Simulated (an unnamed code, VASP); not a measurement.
One calculation of C, two programs

```xyz
10
Lattice="-2.1294 -1.2294 0.0089 1.3950 0.0000 -3.6324 4.5036 -9.4256 1.1901" Properties=species:S:1:pos:R:3 pbc="T T T"
C    -1.2091   -1.5983   -0.3575
C     0.9203   -2.8277   -0.3663
C     3.0497   -4.0571   -0.3752
C     3.0497   -6.5160   -0.3752
C     5.1791   -7.7454   -0.3841
C     3.0743   -8.9749    3.2510
C     0.2105   -1.5983   -0.3637
C     0.2105   -4.0571   -0.3637
C     2.3399   -5.2866   -0.3725
C     4.4693   -6.5160   -0.3814
```

Alike in both runs: task single point; functional PBEsol; k mesh 11 × 7 × 3; occupations gaussian, width 0.05 eV; no spin polarisation.

|  | VASP | unnamed code |
| --- | --- | --- |
| version | VASP 6.6.1 | unnamed code |
| potentials or method | VASP PAW PBE potentials, release 64 (C) | scalar-relativistic, plane waves, PAW |
| plane-wave cutoff (eV) | 520 | 420 |
| valence electrons in the cell | 40 | 40 |

|  | VASP | unnamed code | unnamed code less VASP |
| --- | --- | --- | --- |
| gap on the k mesh at the Fermi level (eV) | 0.12 | 0.12 | +0.001 |
| least direct gap on the mesh (eV) | 0.29 | 0.29 | 0.000 |
| pressure (GPa) | -1.2 | -1.8 | -0.60 |
| traceless stress, the component that is largest in VASP (GPa) | 10.33 | 10.03 | -0.296 |
| rms of the force components (eV/Å) | 1.573 | 1.573 | -0.0001 |

VASP's potentials were made for PBE, not for PBEsol. Atom by atom the forces differ by 0.013 eV/Å (rms over components).

Time and hardware:

- unnamed code: 20 s of wall time on 2 threads of an AMD EPYC 7R43 (Zen 3), started by `dft run input.yaml --threads 2 --pin off --max-ram 5120MiB --backend cpu --events-out ev --progress --plain --runs-dir out`.

Each time is that of a single run on a shared host, so it is rough. A time includes anything else that the run computed. The unnamed code was a development build.
